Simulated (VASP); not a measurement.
# TaS2 in VASP: further runs, part 2 of 2

VASP 6.6.1. The steps go on from the part before.

**3. Single point, PBE**

INCAR

```
  ALGO = Normal
  EDIFF = 1E-6
  ENCUT = 400
  GGA = PE
  GGA_COMPAT = F
  ISIF = 2
  ISMEAR = -1
  LASPH = T
  LCHARG = F
  LREAL = F
  LWAVE = F
  NBANDS = 18
  NELM = 120
  NELMDL = -8
  PREC = Accurate
  SIGMA = 0.02
```

KPOINTS

```
k-points
0
Gamma
  11 11 1
```

POSCAR

```
TaS2
1.0
    3.3376260316      0.0000000000      0.0000000000
   -1.6688130158      2.8904689317      0.0000000000
    0.0000000000      0.0000000000     18.1014127913
Ta S
1 2
Direct
    0.3333333300      0.6666666700      0.5000452900
    0.0000000000      0.0000000000      0.5851152569
    0.0000000000      0.0000000000      0.4143323000
```

Potentials or basis: VASP PAW PBE potentials, release 64 (Ta_pv, S).

Started as:

```console
$ cat potpaw_PBE.64/Ta_pv/POTCAR potpaw_PBE.64/S/POTCAR > POTCAR
$ mpirun -np 1 vasp_std > vasp.out
```

OUTCAR:

```text
EDIFF = 1E-6
   ENCUT = 400
   GGA = PE
   ISIF = 2
   ISMEAR = -1
   LASPH = T
   LREAL = F
   NELM = 120
   NELMDL = -8
   PREC = Accurate

 ion  position               nearest neighbor table
   1  0.333  0.667  0.500-   2 2.47   2 2.47   2 2.47   3 2.47   3 2.47   3 2.47
   2  0.000  0.000  0.585-   1 2.47   1 2.47   1 2.47
   3  0.000  0.000  0.414-   1 2.47   1 2.47   1 2.47

  LATTYP: Found a hexagonal cell.
 ALAT       =     3.3376260316
 C/A-ratio  =     5.4234394806

  Lattice vectors:

 A1 = (   3.3376260316,   0.0000000000,   0.0000000000)
 A2 = (  -1.6688130158,   2.8904689317,   0.0000000000)
 A3 = (   0.0000000000,   0.0000000000,  18.1014127913)

Analysis of symmetry for initial positions (statically):
=====================================================================
 Subroutine PRICEL returns:
 Original cell was already a primitive cell.

[... 157 lines left out ...]
  ---------------------------------------------------
  free energy    TOTEN  =       -23.21246498 eV

  energy without entropy =      -23.20802707  energy(sigma->0) =      -23.21024603

 E-fermi :  -2.4354     XC(G=0):  -4.0285

 val. band max:       -2.4548536980   @ k =   0.4545   0.0909   0.0000
 cond. band min:      -2.2377534659   @ k =   0.1818   0.0909   0.0000
 fundamental gap:      0.2171002321
 Fermi energy:        -2.4354443132

 k-point     1 :       0.0000    0.0000    0.0000
  band No.  band energies     occupation
      1     -36.9334      2.00000
      2     -36.8216      2.00000
      3     -36.8216      2.00000
      4     -16.4519      2.00000
      5     -14.8354      2.00000
      6      -7.9729      2.00000
[... 313 lines left out ...]
      5     -14.2673      2.00000
      6      -7.3218      2.00000
[... 10 lines left out ...]
     17       4.4003      0.00000
     18       5.2871      0.00000

------------------------ aborting loop because EDIFF is reached ----------------------------------------

  FORCE on cell =-STRESS in cart. coord.  units (eV):
  Direction    XX          YY          ZZ          XY          YZ          ZX
  --------------------------------------------------------------------------------------
  -------------------------------------------------------------------------------------
  Total        0.4197777      0.4197777      0.9852690      0.0000000      0.0000000      0.0000000
  in kB        3.8513367      3.8513367      9.0395529      0.0000000      0.0000000      0.0000000
  external PRESSURE =       5.5807421 kB  Pullay stress =       0.0000000 kB

 VOLUME and BASIS-vectors are now :
 -----------------------------------------------------------------------------
  energy-cutoff  :      400.00
  volume of cell :      174.63
      direct lattice vectors                 reciprocal lattice vectors
     3.337626032  0.000000000  0.000000000     0.299614154  0.172982312  0.000000000
    -1.668813016  2.890468932  0.000000000     0.000000000  0.345964625  0.000000000
     0.000000000  0.000000000 18.101412791     0.000000000  0.000000000  0.055244307

 POSITION                                       TOTAL-FORCE (eV/Angst)
 -----------------------------------------------------------------------------------
     -0.00000      1.92698      9.05153        -0.000000     -0.000000     -0.131926
      0.00000      0.00000     10.59141         0.000000     -0.000000      0.392997
      0.00000      0.00000      7.50000         0.000000      0.000000     -0.261071
 -----------------------------------------------------------------------------------
    total drift:                                0.000005     -0.000003     -0.000328

  FREE ENERGIE OF THE ION-ELECTRON SYSTEM (eV)
  ---------------------------------------------------
  free  energy   TOTEN  =       -23.2124649789 eV

  energy  without entropy=      -23.2080270724  energy(sigma->0) =      -23.21024603
```

stdout:

```text
POSCAR found type information on POSCAR TaS
 POSCAR found :  2 types and       3 ions
 scaLAPACK will be used
 LDA part: xc-table for (Slater+PW92), standard interpolation
 POSCAR, INCAR and KPOINTS ok, starting setup
 FFT: planning ... GRIDC
 FFT: planning ... GRID_SOFT
 FFT: planning ... GRID
 WAVECAR not read
 entering main loop
```

It took 86 s on 1 thread of Intel Xeon (Emerald Rapids), shared host; peak memory 0.24 GiB.

Results:

- Free energy: -23.2125 eV
- Largest force: 0.393 eV/Å
- Band gap on the k mesh: zero (an odd number of electrons rules out a gap without spin polarisation)

Forces on the atoms (eV/Å):
```
Ta   0.000  0.000 -0.132
S    0.000  0.000  0.393
S    0.000  0.000 -0.261
```

Caveat: there is no dipole correction, which matters where the two faces differ; spin-orbit coupling is left out, which moves the levels of the heavy elements; an odd number of electrons without spin polarisation forces a metal; a magnetic or distorted state may lie lower.

**4. Single point, PBE**

INCAR

```
SYSTEM = TaS2
PREC = Accurate ; ENCUT = 400
EDIFF = 1E-6 ; ISMEAR = -1
SIGMA = 0.02 ; LREAL = .False.
LASPH = .True. ; NELM = 120
ALGO = Normal ; ISIF = 2
LWAVE = .False. ; LCHARG = .False.
GGA = PE ; NBANDS = 18
GGA_COMPAT = .False. ; NELMDL = -8
```

KPOINTS

```
Automatic mesh
0
Gamma
  11 11 1
  0 0 0
```

Changes to POSCAR since step 3:

```diff
@@ -9,3 +9,3 @@
     0.3333333300      0.6666666700      0.5000452900
-    0.0000000000      0.0000000000      0.5851152569
+    0.0000000000      0.0000000000      0.5862201431
     0.0000000000      0.0000000000      0.4143323000
```

Potentials or basis: VASP PAW PBE potentials, release 64 (Ta_pv, S).

Started as:

```console
$ cat potpaw_PBE.64/Ta_pv/POTCAR potpaw_PBE.64/S/POTCAR > POTCAR
$ mpirun -np 1 vasp_std > vasp.out
```

OUTCAR:

```text
SYSTEM = TaS2
   PREC = Accurate
   ENCUT = 400
   EDIFF = 1E-6
   ISMEAR = -1
   LREAL = .False.
   LASPH = .True.
   NELM = 120
   ISIF = 2
   GGA = PE
   NELMDL = -8

 ion  position               nearest neighbor table
   1  0.333  0.667  0.500-   3 2.47   3 2.47   3 2.47   2 2.48   2 2.48   2 2.48
   2  0.000  0.000  0.586-   1 2.48   1 2.48   1 2.48
   3  0.000  0.000  0.414-   1 2.47   1 2.47   1 2.47

  LATTYP: Found a hexagonal cell.
 ALAT       =     3.3376260316
 C/A-ratio  =     5.4234394806

  Lattice vectors:

 A1 = (   3.3376260316,   0.0000000000,   0.0000000000)
 A2 = (  -1.6688130158,   2.8904689317,   0.0000000000)
 A3 = (   0.0000000000,   0.0000000000,  18.1014127913)

Analysis of symmetry for initial positions (statically):
=====================================================================
 Subroutine PRICEL returns:
 Original cell was already a primitive cell.

 Routine SETGRP: Setting up the symmetry group for a
 hexagonal supercell.

 Subroutine GETGRP returns: Found  6 space group operations
[... 155 lines left out ...]

  energy without entropy =      -23.21308644  energy(sigma->0) =      -23.21522609

 E-fermi :  -2.4253     XC(G=0):  -4.0348

 val. band max:       -2.4440301594   @ k =   0.2727   0.1818   0.0000
 cond. band min:      -2.2430141249   @ k =   0.1818   0.0909   0.0000
 fundamental gap:      0.2010160344
 Fermi energy:        -2.4253347129

 k-point     1 :       0.0000    0.0000    0.0000
  band No.  band energies     occupation
      1     -36.9393      2.00000
      2     -36.8283      2.00000
      3     -36.8282      2.00000
      4     -16.4095      2.00000
      5     -14.8320      2.00000
      6      -7.9537      2.00000
[... 313 lines left out ...]
      5     -14.2481      2.00000
      6      -7.2847      2.00000
[... 10 lines left out ...]
     17       4.3727      0.00000
     18       5.2671      0.00000

------------------------ aborting loop because EDIFF is reached ----------------------------------------

  FORCE on cell =-STRESS in cart. coord.  units (eV):
  Direction    XX          YY          ZZ          XY          YZ          ZX
  --------------------------------------------------------------------------------------
  -------------------------------------------------------------------------------------
  Total        0.2313780      0.2313780      0.4286555     -0.0000000     -0.0000000      0.0000000
  in kB        2.1228246      2.1228246      3.9327883     -0.0000000     -0.0000000      0.0000000
  external PRESSURE =       2.7261458 kB  Pullay stress =       0.0000000 kB

 VOLUME and BASIS-vectors are now :
 -----------------------------------------------------------------------------
  energy-cutoff  :      400.00
  volume of cell :      174.63
      direct lattice vectors                 reciprocal lattice vectors
     3.337626032  0.000000000  0.000000000     0.299614154  0.172982312  0.000000000
    -1.668813016  2.890468932  0.000000000     0.000000000  0.345964625  0.000000000
     0.000000000  0.000000000 18.101412791     0.000000000  0.000000000  0.055244307

 POSITION                                       TOTAL-FORCE (eV/Angst)
 -----------------------------------------------------------------------------------
     -0.00000      1.92698      9.05153        -0.000000     -0.000000      0.093797
      0.00000      0.00000     10.61141         0.000000      0.000000      0.099228
      0.00000      0.00000      7.50000         0.000000      0.000000     -0.193025
 -----------------------------------------------------------------------------------
    total drift:                                0.000005     -0.000003      0.000239

  FREE ENERGIE OF THE ION-ELECTRON SYSTEM (eV)
  ---------------------------------------------------
  free  energy   TOTEN  =       -23.2173657324 eV

  energy  without entropy=      -23.2130864439  energy(sigma->0) =      -23.21522609
```

Wall time 43 s (1 thread of Intel Xeon 8481C, shared host); peak memory 0.25 GiB.

Results:

| Property | Result |
| --- | --- |
| Free energy | -23.2174 eV |
| Largest force | 0.193 eV/Å |
| Band gap on the k mesh | zero (an odd number of electrons rules out a gap without spin polarisation) |

Forces in eV/Å, atoms in the order of the input:
```
Ta   0.000  0.000  0.094
S    0.000  0.000  0.099
S    0.000  0.000 -0.193
```

Levels at points of the mesh, in eV from the Fermi level:
```tsv
k point	band 8	band 9	band 10	band 11	band 12	band 13	band 14	band 15
(0.00, 0.00, 0.00)	-2.43	-1.47	-1.29	-1.29	1.09	3.29	3.29	3.41
```

Caveat: there is no dipole correction, which matters where the two faces differ; spin-orbit coupling is left out, which moves the levels of the heavy elements; an odd number of electrons without spin polarisation forces a metal; a magnetic or distorted state may lie lower.

**5. The runs side by side**

| cell | gap on the mesh (eV) | largest force (eV/Å) |
| --- | --- | --- |
| as given, atomic positions A | none | 0.25 |
| as given, atomic positions B | none | 0.39 |
| as given, atomic positions C | none | 0.19 |

Alike in all rows: task single point; level PBE; potentials or basis VASP PAW PBE potentials, release 64 (Ta_pv, S); no spin polarisation; k mesh 11 × 11 × 1; cutoff (eV) 400; smearing fermi-dirac 0.02 eV.

Caveats: there is no dipole correction, which matters where the two faces differ; spin-orbit coupling is left out, which moves the levels of the heavy elements; an odd number of electrons without spin polarisation forces a metal; a magnetic or distorted state may lie lower.

Absolute energies hang on the potentials; compare differences alone.

The gap in the log of VASP goes by the Fermi energy; the results here count the filled bands.